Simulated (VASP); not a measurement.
KMgF3: single point with HSE06

Crystal: KMgF3.

```
CELL_PARAMETERS angstrom
3.98024 0.01990 0.00000
0.01990 3.98024 0.00000
0.00000 0.00000 3.98024
ATOMIC_POSITIONS crystal
K 0.00000 0.00000 0.00000
Mg 0.50000 0.50000 0.50000
F 0.50000 0.50000 0.00000
F 0.50000 0.00000 0.50000
F 0.00000 0.50000 0.50000
```

This cell differs from its parent crystal: shear xy strain +1.0%.

```
Program                            : VASP 6.6.1
Task                               : single point
Functional                         : HSE06
Potentials or basis                : VASP PAW PBE potentials, release 64 (K_sv, Mg, F)
Cutoff                             : 520 eV
k mesh                             : 4 × 4 × 4
Occupations                        : gaussian, width 0.01 eV
Spin                               : no spin polarisation
Dipole correction                  : no
Grid for exact exchange (PRECFOCK) : Fast
Further INCAR settings             : ALGO = Normal; EDIFF = 1e-06; NBANDS = 24
Share of exact exchange            : 0.25
Screening parameter                : 0.2079 1/Å
```

```
Pressure               : 1.3 GPa
Band gap on the k mesh : 9.56 eV (least direct gap 9.85 eV)
```

Stress tensor (GPa, compression positive):
```
 1.30 -0.50  0.00
-0.50  1.30  0.00
 0.00  0.00  1.30
```

Levels at points of the mesh, in eV from the valence-band top:
| k point | band 14 | band 15 | band 16 | band 17 | band 18 | band 19 |
| --- | --- | --- | --- | --- | --- | --- |
| (0.00, 0.00, 0.00) | -0.32 | -0.31 | -0.29 | 9.56 | 12.40 | 12.40 |
| (0.50, 0.00, 0.00) | -0.90 | -0.54 | -0.54 | 12.44 | 12.85 | 13.52 |
| (0.50, 0.50, 0.00) | -0.93 | -0.92 | -0.02 | 13.41 | 14.15 | 15.05 |
| (0.00, 0.00, 0.50) | -0.90 | -0.57 | -0.50 | 12.44 | 12.85 | 13.52 |
| (0.50, 0.00, 0.50) | -0.93 | -0.93 | -0.02 | 13.41 | 14.15 | 15.06 |
| (0.50, 0.50, 0.50) | -0.01 | 0.00 | 0.00 | 12.83 | 12.86 | 12.89 |

It took 13 min on 1 thread of AMD EPYC 9R14 (Zen 4) (shared host), peak memory 0.28 GiB.

Caveat: the cell differs from its parent crystal (shear xy strain +1.0%); the PAW data sets were made with another functional, which shifts forces and pressure a little. A k mesh can miss the band edges.
